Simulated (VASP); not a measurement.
TiO2, 6 atoms in the cell. It takes space group P4_2/mnm (No. 136, tetragonal). Conventional cell: a = 4.849 Å, b = 4.849 Å, c = 2.937 Å, α = 90.00°, β = 90.00°, γ = 90.00°. Within 2.6 Å of Ti (site symmetry mmm) lie 6 O at 1.97 to 2.12 Å. O (site symmetry m2m) has 3 Ti at 1.97 to 2.12 Å within 2.6 Å. 

| Property | Result |
| --- | --- |
| Program | VASP 6.6.1 |
| Task | single point |
| Functional | PBE |
| Potentials or basis | VASP PAW PBE potentials, release 64 (Ti_sv, O) |
| Cutoff | 520 eV |
| k mesh | 6 × 6 × 10 |
| Occupations | gaussian, width 0.02 eV |
| Spin | no spin polarisation |
| Hubbard terms | Ti d U = 4.0 eV |
| Dipole correction | no |
| Further INCAR settings | ALGO = Normal; EDIFF = 1e-06; NBANDS = 33 |

Potentials or basis: VASP PAW PBE potentials, release 64 (Ti_sv, O).

Run with:

```sh
$ cat potpaw_PBE.64/Ti_sv/POTCAR potpaw_PBE.64/O/POTCAR > POTCAR
$ mpirun -np 1 vasp_std > vasp.out
```

Hardware: 1 thread of AMD EPYC 7R13 (shared host).

Estimate the wall time of this run.

Run time: 2.9 min on 1 thread of AMD EPYC 7R13, on a shared host, peak memory 0.24 GiB. Counts: scf iterations 16, k points 60.
